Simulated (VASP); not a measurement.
Here is a VASP 6.6.1 calculation.

Contents of INCAR:

```
ALGO = Normal
EDIFF = 1E-6
ENCUT = 520
GGA = PE
ISIF = 2
ISMEAR = 0
LASPH = True
LCHARG = False
LREAL = False
LWAVE = False
NBANDS = 31
NELM = 100
PREC = Accurate
SIGMA = 0.1
```

KPOINTS

```
k-points
0
Gamma
  8 8 8
```

The input POSCAR:

```
RuC2
1.0
   -1.5992635640      1.5992635640      5.5605998762
    1.5992635640     -1.5992635640      5.5605998762
    1.5992635640      1.5992635640     -5.5605998762
Ru C
2 4
Direct
    0.0000000000      0.0000000000      0.0000000000
    0.7500000000      0.2500000000      0.5000000000
    0.4165000000      0.4165000000      0.0000000000
    0.1665000000      0.6665000000      0.5000000000
    0.3335000000      0.8335000000      0.5000000000
    0.5835000000      0.5835000000      0.0000000000
```

Potentials or basis: VASP PAW PBE potentials, release 64 (Ru_pv, C).

The run is started by

```console
$ cat potpaw_PBE.64/Ru_pv/POTCAR potpaw_PBE.64/C/POTCAR > POTCAR
$ mpirun -np 1 vasp_std > vasp.out
```

(1) Predict the pressure.

(2) Predict the band gap on the k mesh.

(3) Estimate the largest force.

Results:

(1) -21.2 GPa.

(2) zero (bands 22 and 23 overlap by 1.07 eV).

(3) 0.394 eV/Å.

Caveat: the cell stands under tension.

Cost: the PBE single point behind this (6 atoms in its input) took 5.2 min (wall time) on one MPI rank of AMD EPYC 7R13 (Zen 3). The host was shared with other jobs, which can slow a run.
